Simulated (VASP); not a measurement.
A run of VASP 6.6.1 is set up as follows.

Contents of POSCAR:

```
GaN
1.0
    0.0000000000      2.2489367689      2.2489367689
    2.2489367689      0.0000000000      2.2489367689
    2.2489367689      2.2489367689      0.0000000000
Ga N
1 1
Direct
   -0.0020098995      0.0020098995     -0.0020098995
    0.7600047277      0.7399952723      0.7600047277
```

Contents of INCAR.step1:

```
SYSTEM = GaN
ALGO = Normal ; EDIFF = 1E-4
ENCUT = 520 ; GGA = PE
ISMEAR = 0 ; LASPH = .TRUE.
LCHARG = .FALSE. ; LREAL = .FALSE.
LWAVE = .TRUE. ; NBANDS = 16
NELM = 80 ; PREC = Accurate
SIGMA = 0.05
```

The input INCAR.step2:

```
SYSTEM = GaN
ALGO = Normal ; EDIFF = 1E-6
ENCUT = 520 ; ISIF = 2
ISMEAR = 0 ; ISTART = 1
LASPH = .TRUE. ; LCHARG = .FALSE.
LMIXTAU = .TRUE. ; LREAL = .FALSE.
LWAVE = .FALSE. ; METAGGA = R2SCAN
NBANDS = 16 ; NELM = 80
PREC = Accurate ; SIGMA = 0.05
```

File KPOINTS:

```
k-points
0
G
  10 10 10
  0 0 0
```

Potentials or basis: VASP PAW PBE potentials, release 64 (Ga_d, N).

Run with:

```bash
$ cat potpaw_PBE.64/Ga_d/POTCAR potpaw_PBE.64/N/POTCAR > POTCAR
$ cp INCAR.step1 INCAR
$ mpirun -np 1 vasp_std > vasp.out
$ cp INCAR.step2 INCAR
$ mpirun -np 1 vasp_std > vasp.out
```

Task: What does it give for the band gap on the k mesh?

Result: 2.07 eV.

Task: Predict the pressure.

Result: 1.4 GPa.

Task: Predict the largest force.

Result: 0.703 eV/Å.

Forces on the atoms (eV/Å):
```
Ga   0.000  0.703  0.000
N    0.000 -0.703  0.000
```

Caveat: the cell differs from its parent crystal (atoms displaced along a vibrational mode); the PAW data sets were made with another functional, which shifts forces and pressure a little.

Run time: the r2SCAN single point behind this (2 atoms in its input) took 2 min of wall time on one MPI rank of Intel Xeon Platinum 8259CL (Skylake/Cascade Lake). The host was shared with other jobs.
